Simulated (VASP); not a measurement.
# SnSe (P4/nmm) in VASP: a series of runs

The runs below take SnSe through single point, with PBE+D3(BJ).

Program: VASP 6.6.1. These are calculated values, not measurements. Logs are shortened: lines on timing, memory, paths and dates and some standing lists are left out, and cuts for length are marked.

### 1 The cell of the first run

The typed cell holds 4 atoms: a = 4.292 Å, b = 4.292 Å, c = 5.971 Å, α = 90.00°, β = 90.00°, γ = 90.00°.

### 2 Single point, PBE+D3(BJ)

The input, INCAR:

```
PREC = Accurate
ENCUT = 520
EDIFF = 1E-6
ISMEAR = 0
SIGMA = 0.03
LREAL = F
LASPH = T
NELM = 80
ALGO = Normal
ISIF = 2
LWAVE = F
LCHARG = F
GGA = PE
IVDW = 12
NBANDS = 28
```

The input, KPOINTS:

```
regular mesh
0
Gamma
  8 8 6
```

The input, POSCAR:

```
SnSe
1.0
    4.2924000000      0.0000000000      0.0000000000
    0.0000000000      4.2924000000      0.0000000000
    0.0000000000      0.0000000000      5.9710971824
Sn Se
2 2
Direct
    0.5000000000      0.0000000000      0.2500887432
    0.0000000000      0.5000000000      0.7499112568
    0.5000000000      0.0000000000      0.7499352227
    0.0000000000      0.5000000000      0.2500647773
```

Potentials or basis: VASP PAW PBE potentials, release 64 (Sn_d, Se).

The run is started by

```bash
cat potpaw_PBE.64/Sn_d/POTCAR potpaw_PBE.64/Se/POTCAR > POTCAR
mpirun -np 1 vasp_std > vasp.out
```

OUTCAR:

```text
PREC = Accurate
   ENCUT = 520
   EDIFF = 1E-6
   ISMEAR = 0
   LREAL = F
   LASPH = T
   NELM = 80
   ISIF = 2
   GGA = PE
   IVDW = 12
 IVDW          = 12

 ion  position               nearest neighbor table
   1  0.500  0.000  0.250-   3 2.98   3 2.99   4 3.04   4 3.04   4 3.04   4 3.04
   2  0.000  0.500  0.750-   4 2.98   4 2.99   3 3.04   3 3.04   3 3.04   3 3.04
   3  0.500  0.000  0.750-   1 2.98   1 2.99   2 3.04   2 3.04   2 3.04   2 3.04
   4  0.000  0.500  0.250-   2 2.98   2 2.99   1 3.04   1 3.04   1 3.04   1 3.04

  LATTYP: Found a simple tetragonal cell.
 ALAT       =     4.2924000000
 C/A-ratio  =     1.3910859152

  Lattice vectors:

 A1 = (   4.2924000000,   0.0000000000,   0.0000000000)
 A2 = (   0.0000000000,   4.2924000000,   0.0000000000)
 A3 = (   0.0000000000,   0.0000000000,   5.9710971824)

Analysis of symmetry for initial positions (statically):
=====================================================================
 Subroutine PRICEL returns:
 Original cell was already a primitive cell.

 Routine SETGRP: Setting up the symmetry group for a
 simple tetragonal supercell.

 Subroutine GETGRP returns: Found 16 space group operations
 (whereof  8 operations were pure point group operations)
 out of a pool of 16 trial point group operations.

The static configuration has the point symmetry D_2d.
 The point group associated with its full space group is D_4h.

Analysis of symmetry for dynamics (positions and initial velocities):
=====================================================================
 Subroutine PRICEL returns:
 Original cell was already a primitive cell.

 Routine SETGRP: Setting up the symmetry group for a
 simple tetragonal supercell.

 Subroutine GETGRP returns: Found 16 space group operations
 (whereof  8 operations were pure point group operations)
 out of a pool of 16 trial point group operations.

The dynamic configuration has the point symmetry D_2d.
 The point group associated with its full space group is D_4h.

 Subroutine INISYM returns: Found 16 space group operations
 (whereof  8 operations are pure point group operations),
 and found     1 'primitive' translations

----------------------------------------------------------------------------------------

                                     Primitive cell

[... 92 lines left out ...]
   ENCUT  =  520.0 eV  38.22 Ry    6.18 a.u.   7.98  7.98 11.10*2*pi/ulx,y,z
   NELM   =     80;   NELMIN=  2; NELMDL= -5     # of ELM steps
   EDIFF  = 0.1E-05   stopping-criterion for ELM
   LREAL  =      F    real-space projection
   EDIFFG = 0.1E-04   stopping-criterion for IOM
   NSW    =      0    number of steps for IOM
   IBRION =     -1    ionic relax: 0-MD 1-quasi-New 2-CG
   NFREE  =      0    steps in history (QN), initial steepest desc. (CG)
   ISIF   =      2    stress and relaxation
   ISYM   =      2    0-nonsym 1-usesym 2-fastsym
   POTIM  = 0.5000    time-step for ionic-motion
   TEBEG  =    0.0;   TEEND  =   0.0 temperature during run
   PSTRESS=    0.0 pullay stress
   NELECT =      40.0000    total number of electrons
   NUPDOWN=      -1.0000    fix difference up-down
   EMIN   =  10.00;   EMAX   =-10.00  energy-range for DOS
   EFERMI =   0.00;   METHOD = LEGACY
   ISMEAR =     0;   SIGMA  =   0.03  broadening in eV -4-tet -1-fermi 0-gaus
   EFERMI_NEDOS =   21; number of points for ismear=-14 and -15
   IALGO  =     38    algorithm
   IMIX   =      4    mixing-type and parameters
     AMIX     =   0.40;   BMIX     =  1.00
     AMIX_MAG =   1.60;   BMIX_MAG =  1.00
  volume/ion in A,a.u.               =      27.50       185.61
  Fermi-wavevector in a.u.,A,eV,Ry     =   1.168450  2.208050 18.575687  1.365275
  Thomas-Fermi vector in A             =   2.304936
   LORBIT       =      0    0 simple, 1 ext, 2 COOP (PROOUT), +10 PAW based schemes
   GGA     = PE    functional components
   LHFCALC =     F    Hartree Fock is set to
   AEXX    =    0.0000 exact exchange contribution
   IVDW    =    12    specifies the selected vdW correction
   LEPSILON=     F    determine dielectric tensor
   LRPA    =     F    only Hartree local field effects (RPA)
 non-spin polarized calculation
 Gauss-broadening in eV      SIGMA  =   0.03
  energy-cutoff  :      520.00
  volume of cell :      110.02
 maximum number of plane-waves:      3004
 NGX is ok and might be reduce to    32

 number of electron      40.0000014 magnetization

 Free energy of the ion-electron system (eV)
  ---------------------------------------------------
  ext. energy  EPLUGINS =         0.00000000
  ---------------------------------------------------
  free energy    TOTEN  =       -16.42571411 eV

  energy without entropy =      -16.42571411  energy(sigma->0) =      -16.42571411

 E-fermi :   5.7040     XC(G=0):  -9.5586

 val. band max:        5.4961648797   @ k =   0.5000   0.0000   0.5000
 cond. band min:       5.8724204382   @ k =   0.5000   0.0000   0.3333
 fundamental gap:      0.3762555586
 Fermi energy:         5.7039582661

 k-point     1 :       0.0000    0.0000    0.0000
  band No.  band energies     occupation
      1     -16.1338      2.00000
      2     -16.1218      2.00000
      3     -16.1152      2.00000
      4     -16.1131      2.00000
      5     -16.1102      2.00000
      6     -16.1102      2.00000
[... 733 lines left out ...]
     27      11.6630      0.00000
     28      11.6630      0.00000

 [... further k-points ...]

------------------------ aborting loop because EDIFF is reached ----------------------------------------

 Edisp (eV)   -1.40084

 E8    (eV) :    -0.6315

  FORCE on cell =-STRESS in cart. coord.  units (eV):
  Direction    XX          YY          ZZ          XY          YZ          ZX
  --------------------------------------------------------------------------------------
  -------------------------------------------------------------------------------------
  Total      -1.51500    -1.51500    -0.09863     0.00000     0.00000     0.00000
  in kB     -22.06325   -22.06325    -1.43643     0.00000     0.00000     0.00000
  external pressure =      -15.19 kB  Pullay stress =        0.00 kB

 VOLUME and BASIS-vectors are now :
 -----------------------------------------------------------------------------
  energy-cutoff  :      520.00
  volume of cell :      110.02
      direct lattice vectors                 reciprocal lattice vectors
     4.292400000  0.000000000  0.000000000     0.232969900  0.000000000  0.000000000
     0.000000000  4.292400000  0.000000000     0.000000000  0.232969900  0.000000000
     0.000000000  0.000000000  5.971097182     0.000000000  0.000000000  0.167473409

 POSITION                                       TOTAL-FORCE (eV/Angst)
 -----------------------------------------------------------------------------------
      2.14620      0.00000      1.49330         0.000000      0.000000     -0.000602
      0.00000      2.14620      4.47779         0.000000      0.000000      0.000602
      2.14620      0.00000      4.47794        -0.000000      0.000000      0.000577
      0.00000      2.14620      1.49316         0.000000      0.000000     -0.000577
 -----------------------------------------------------------------------------------
    total drift:                                0.000000      0.000000      0.000000

  FREE ENERGIE OF THE ION-ELECTRON SYSTEM (eV)
  ---------------------------------------------------
  free  energy   TOTEN  =       -17.8265548366 eV

  energy  without entropy=      -17.8265548366  energy(sigma->0) =      -17.82655484
```

OSZICAR:

```text
N       E                     dE             d eps       ncg     rms          rms(c)
DAV:   1     0.366460628283E+03    0.36646E+03   -0.19353E+04  3400   0.181E+03
DAV:   2     0.334589069784E+02   -0.33300E+03   -0.32393E+03  3424   0.467E+02
DAV:   3    -0.145054725995E+02   -0.47964E+02   -0.46941E+02  4068   0.155E+02
DAV:   4    -0.167498257069E+02   -0.22444E+01   -0.22306E+01  3876   0.347E+01
DAV:   5    -0.168045219812E+02   -0.54696E-01   -0.54688E-01  4064   0.603E+00    0.428E+00
DAV:   6    -0.164218838720E+02    0.38264E+00   -0.83893E-01  4484   0.469E+00    0.254E+00
DAV:   7    -0.164219311042E+02   -0.47232E-04   -0.19996E-01  4128   0.171E+00    0.123E+00
DAV:   8    -0.164257048007E+02   -0.37737E-02   -0.19762E-02  3636   0.102E+00    0.149E-01
DAV:   9    -0.164254981860E+02    0.20661E-03   -0.24810E-03  4248   0.362E-01    0.694E-02
DAV:  10    -0.164256909698E+02   -0.19278E-03   -0.44971E-04  4060   0.978E-02    0.285E-02
DAV:  11    -0.164257127366E+02   -0.21767E-04   -0.73744E-05  3728   0.567E-02    0.570E-03
DAV:  12    -0.164257143234E+02   -0.15869E-05   -0.68640E-06  3292   0.192E-02    0.392E-03
DAV:  13    -0.164257141094E+02    0.21401E-06   -0.42289E-07  2208   0.447E-03
   1 F= -.17826555E+02 E0= -.17826555E+02  d E =-.712512E-17
```

stdout:

```text
POSCAR found type information on POSCAR SnSe
 POSCAR found :  2 types and       4 ions
 scaLAPACK will be used
 LDA part: xc-table for (Slater+PW92), standard interpolation
 POSCAR, INCAR and KPOINTS ok, starting setup
 FFT: planning ... GRIDC
 FFT: planning ... GRID_SOFT
 FFT: planning ... GRID
 WAVECAR not read
 entering main loop
```

Run time: 2.2 min. Hardware: 1 thread of Oxide Virtual Turin-like, shared host; peak memory 0.29 GiB.

Results:

* Free energy: -17.8266 eV
* Pressure: -1.5 GPa
* Band gap on the k mesh: 0.38 eV
* Dispersion energy per atom: -0.350 eV

Stress tensor (GPa, compression positive):
```
-2.21  0.00  0.00
 0.00 -2.21  0.00
 0.00  0.00 -0.14
```

Levels at points of the mesh, in eV from the valence-band top:
```tsv
k point	band 18	band 19	band 20	band 21	band 22	band 23
(0.00, 0.00, 0.00)	-2.27	-2.11	-2.11	3.02	4.16	4.16
(0.50, 0.00, 0.00)	-2.08	-0.70	-0.70	1.20	1.20	1.74
(0.50, 0.50, 0.00)	-3.68	-3.49	-3.49	3.07	3.07	5.13
(0.00, 0.00, 0.50)	-2.94	-1.55	-1.54	2.12	2.12	3.95
(0.50, 0.00, 0.50)	-1.91	0.00	0.00	0.55	0.55	1.21
(0.50, 0.50, 0.50)	-4.60	-0.72	-0.72	1.55	1.55	4.69
```

Caveat: semilocal functionals underestimate gaps, and a narrow one can read as zero; spin-orbit coupling is left out, which moves the levels of the heavy elements.

### 3 Single point, PBE+D3(BJ)

This run uses another cell than the first one, of 27.89 Å³/atom.

The input, INCAR:

```
  PREC = Accurate
  ENCUT = 520
  EDIFF = 1E-7
  ISMEAR = 0
  SIGMA = 0.03
  LREAL = False
  LASPH = True
  NELM = 80
  ALGO = Normal
  ISIF = 2
  LWAVE = False
  LCHARG = False
  GGA = PE
  IVDW = 12
  NBANDS = 28
```

KPOINTS is that of step 2.

The input, POSCAR:

```
SnSe
1.0
    4.2220108060      0.0000000000      0.0000000000
    0.0000000000      4.2220108060      0.0000000000
    0.0000000000      0.0000000000      6.2577000000
Sn Se
2 2
Direct
    0.5000000000      0.0000000000      0.2500887432
    0.0000000000      0.5000000000      0.7499112568
    0.5000000000      0.0000000000      0.7499352227
    0.0000000000      0.5000000000      0.2500647773
```

Potentials or basis: VASP PAW PBE potentials, release 64 (Sn_d, Se).

The run is started by

```bash
cat potpaw_PBE.64/Sn_d/POTCAR potpaw_PBE.64/Se/POTCAR > POTCAR
mpirun -np 1 vasp_std > vasp.out
```

Wall time 3.4 min (1 thread of Oxide Virtual Turin-like, shared host); peak memory 0.28 GiB.

It converged, with:

| Quantity | Value |
| --- | --- |
| Free energy | -17.7641 eV |
| Pressure | -1.9 GPa |
| Band gap on the k mesh | 0.34 eV |
| Dispersion energy per atom | -0.345 eV |

Stress tensor (GPa, compression positive):
```
-0.28  0.00  0.00
 0.00 -0.28  0.00
 0.00  0.00 -5.03
```

Levels at points of the mesh, in eV from the valence-band top:
```tsv
k point	band 16	band 17	band 18	band 19	band 20	band 21	band 22	band 23	band 24	band 25
(0.00, 0.00, 0.00)	-3.55	-3.55	-2.35	-2.35	-1.93	3.12	3.48	4.52	4.52	5.32
(0.50, 0.00, 0.00)	-3.76	-2.01	-2.01	-0.42	-0.42	1.06	1.06	1.65	1.65	3.64
(0.50, 0.50, 0.00)	-5.43	-3.90	-3.90	-3.39	-3.39	2.99	2.99	4.54	4.54	5.63
(0.00, 0.00, 0.50)	-3.01	-3.01	-3.01	-2.07	-2.07	1.96	1.97	3.94	3.95	4.63
(0.50, 0.00, 0.50)	-2.02	-1.92	-1.92	-0.08	-0.08	0.46	0.46	1.10	1.10	1.30
(0.50, 0.50, 0.50)	-4.78	-4.78	-4.78	-1.12	-1.12	1.26	1.26	4.76	4.76	4.76
```

Caveat: semilocal functionals underestimate gaps, and a narrow one can read as zero; spin-orbit coupling is left out, which moves the levels of the heavy elements.
